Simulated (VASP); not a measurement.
# Si (Fd-3m) in VASP: further runs, part 2 of 2

VASP 6.6.1.

**3. Single point, r2SCAN+rVV10**

POSCAR reads:

```
Si
1.0
    0.0000000000      2.7176467021      2.7176467021
    2.7176467021      0.0000000000      2.7176467021
    2.7176467021      2.7176467021      0.0000000000
Si
2
Direct
    0.0000000000      0.0000000000      0.0000000000
    0.2500000000      0.2500000000      0.2500000000
```

INCAR.step1 reads:

```
SYSTEM = Si
PREC     = Accurate       ! precision mode
ENCUT    = 550            ! plane-wave cutoff, eV
ISMEAR   = 0              ! smearing method
SIGMA    = 0.02           ! smearing width, eV
LREAL    = .False.        ! projectors in reciprocal space
LASPH    = .True.         ! aspherical terms in the spheres
NELM     = 120            ! most SCF steps
NBANDS   = 11             ! bands
GGA      = PE             ! functional
ALGO     = Normal         ! electronic algorithm
EDIFF    = 1E-5           ! SCF threshold, eV
LWAVE    = .True.         ! write WAVECAR
LCHARG   = .False.        ! write CHGCAR
GGA_COMPAT= .False.
```

INCAR.step2 reads:

```
SYSTEM = Si
PREC     = Accurate       ! precision mode
ENCUT    = 550            ! plane-wave cutoff, eV
EDIFF    = 1E-6           ! SCF threshold, eV
ISMEAR   = 0              ! smearing method
SIGMA    = 0.02           ! smearing width, eV
LREAL    = .False.        ! projectors in reciprocal space
LASPH    = .True.         ! aspherical terms in the spheres
NELM     = 120            ! most SCF steps
ALGO     = Normal         ! electronic algorithm
ISIF     = 2              ! what is computed and relaxed
LWAVE    = .False.        ! write WAVECAR
LCHARG   = .False.        ! write CHGCAR
METAGGA  = R2SCAN         ! meta-GGA
LMIXTAU  = .True.       
LUSE_VDW = .True.       
IVDW_NL  = 2            
BPARAM   = 11.95        
CPARAM   = 0.0093       
NBANDS   = 11             ! bands
ISTART   = 1            
GGA_COMPAT= .False.
```

KPOINTS reads:

```
regular mesh
0
Gamma
  10 10 10
  0 0 0
```

Potentials or basis: VASP PAW PBE potentials, release 64 (Si).

On the command line:

```bash
cat potpaw_PBE.64/Si/POTCAR > POTCAR
cp INCAR.step1 INCAR
mpirun -np 1 vasp_std > vasp.out
cp INCAR.step2 INCAR
mpirun -np 1 vasp_std > vasp.out
```

OUTCAR:

```text
SYSTEM = Si
   PREC = Accurate
   ENCUT = 550
   EDIFF = 1E-6
   ISMEAR = 0
   LREAL = .False.
   LASPH = .True.
   NELM = 120
   ISIF = 2
   METAGGA = R2SCAN
   IVDW_NL = 2
   BPARAM = 11.95
   ISTART = 1

 ion  position               nearest neighbor table
   1  0.000  0.000  0.000-   2 2.35   2 2.35   2 2.35   2 2.35
   2  0.250  0.250  0.250-   1 2.35   1 2.35   1 2.35   1 2.35

  LATTYP: Found a face centered cubic cell.
 ALAT       =     5.4352934042

  Lattice vectors:

 A1 = (   0.0000000000,   2.7176467021,   2.7176467021)
 A2 = (   2.7176467021,   0.0000000000,   2.7176467021)
 A3 = (   2.7176467021,   2.7176467021,   0.0000000000)

Analysis of symmetry for initial positions (statically):
=====================================================================
 Subroutine PRICEL returns:
 Original cell was already a primitive cell.

 Routine SETGRP: Setting up the symmetry group for a
 face centered cubic supercell.

 Subroutine GETGRP returns: Found 48 space group operations
 (whereof 24 operations were pure point group operations)
 out of a pool of 48 trial point group operations.

The static configuration has the point symmetry T_d .
 The point group associated with its full space group is O_h .

Analysis of symmetry for dynamics (positions and initial velocities):
=====================================================================
 Subroutine PRICEL returns:
 Original cell was already a primitive cell.

 Routine SETGRP: Setting up the symmetry group for a
 face centered cubic supercell.

 Subroutine GETGRP returns: Found 48 space group operations
 (whereof 24 operations were pure point group operations)
 out of a pool of 48 trial point group operations.

The dynamic configuration has the point symmetry T_d .
 The point group associated with its full space group is O_h .

 Subroutine INISYM returns: Found 48 space group operations
 (whereof 24 operations are pure point group operations),
 and found     1 'primitive' translations

----------------------------------------------------------------------------------------
[... 118 lines left out ...]
   METAGGA = R2SCAN    functional components
   LHFCALC =     F    Hartree Fock is set to
   AEXX    =    0.0000 exact exchange contribution
   IVDW_NL    =     2    kernel type
   BPARAM     =11.9500
   IVDW    =     0    specifies the selected vdW correction
   LEPSILON=     F    determine dielectric tensor
   LRPA    =     F    only Hartree local field effects (RPA)
 non-spin polarized calculation
 Gauss-broadening in eV      SIGMA  =   0.02
  energy-cutoff  :      550.00
  volume of cell :       40.14
 maximum number of plane-waves:      1243
 NGX is ok and might be reduce to    30

 number of electron       8.0000001 magnetization

 Free energy of the ion-electron system (eV)
  ---------------------------------------------------
  ext. energy  EPLUGINS =         0.00000000
  ---------------------------------------------------
  free energy    TOTEN  =       -17.40380530 eV

  energy without entropy =      -17.40380530  energy(sigma->0) =      -17.40380530

 E-fermi :   5.8346     XC(G=0):  -9.8834

 val. band max:        5.7111972611   @ k =   0.0000   0.0000   0.0000
 cond. band min:       6.4608523426   @ k =   0.4000   0.4000   0.0000
 fundamental gap:      0.7496550815
 Fermi energy:         5.8346030554

 k-point     1 :       0.0000    0.0000    0.0000
  band No.  band energies     occupation
      1      -6.8078      2.00000
      2       5.7112      2.00000
      3       5.7112      2.00000
      4       5.7112      2.00000
      5       8.4598      0.00000
      6       8.4598      0.00000
      7       8.4598      0.00000
      8       9.6621      0.00000
      9      13.8302      0.00000
     10      13.8302      0.00000
     11      14.3143      0.00000
[... 309 lines left out ...]
 k-point    24 :       0.4000    0.3000    0.0000
  band No.  band energies     occupation
      1      -4.5321      2.00000
      2       0.0849      2.00000
      3       2.7143      2.00000
      4       3.1410      2.00000
      5       6.9422      0.00000
      6       8.1957      0.00000
      7      13.1631      0.00000
      8      13.2478      0.00000
      9      16.7653      0.00000
     10      17.2978      0.00000
     11      18.6394      0.00000

 [... further k-points ...]
[... 5 lines left out ...]
  --------------------------------------------------------------------------------------
  -------------------------------------------------------------------------------------
  Total       -0.0521445     -0.0521445     -0.0521445      0.0000000      0.0000000     -0.0000000
  in kB       -2.0811820     -2.0811820     -2.0811820      0.0000000      0.0000000     -0.0000000
  external PRESSURE =      -2.0811820 kB  Pullay stress =       0.0000000 kB

 VOLUME and BASIS-vectors are now :
 -----------------------------------------------------------------------------
  energy-cutoff  :      550.00
  volume of cell :       40.14
      direct lattice vectors                 reciprocal lattice vectors
     0.000000000  2.717646702  2.717646702    -0.183982708  0.183982708  0.183982708
     2.717646702  0.000000000  2.717646702     0.183982708 -0.183982708  0.183982708
     2.717646702  2.717646702  0.000000000     0.183982708  0.183982708 -0.183982708

 POSITION                                       TOTAL-FORCE (eV/Angst)
 -----------------------------------------------------------------------------------
      0.00000      0.00000      0.00000         0.000000      0.000000     -0.000000
      1.35882      1.35882      1.35882        -0.000000     -0.000000      0.000000
 -----------------------------------------------------------------------------------
    total drift:                               -0.000000     -0.000000     -0.000000

  FREE ENERGIE OF THE ION-ELECTRON SYSTEM (eV)
  ---------------------------------------------------
  free  energy   TOTEN  =       -17.4038053029 eV

  energy  without entropy=      -17.4038053029  energy(sigma->0) =      -17.40380530
```

OUTCAR.step1:

```text
SYSTEM = Si
   PREC = Accurate
   ENCUT = 550
   ISMEAR = 0
   LREAL = .False.
   LASPH = .True.
[... 560 lines left out ...]
      0.00000      0.00000      0.00000        -0.000000     -0.000000     -0.000000
      1.35882      1.35882      1.35882         0.000000      0.000000      0.000000
 -----------------------------------------------------------------------------------
    total drift:                               -0.000000     -0.000000     -0.000000

  FREE ENERGIE OF THE ION-ELECTRON SYSTEM (eV)
  ---------------------------------------------------
  free  energy   TOTEN  =       -10.8453257356 eV

  energy  without entropy=      -10.8453257356  energy(sigma->0) =      -10.84532574
```

Wall time 2.5 min (1 thread of Intel Xeon 8481C, shared host); peak memory 0.28 GiB.

What came out:

```
Free energy            : -17.4038 eV
Pressure               : -0.2 GPa
Band gap on the k mesh : 0.75 eV (least direct gap 2.75 eV)
```

Caveat: the PAW data sets were made with another functional, which shifts forces and pressure a little.
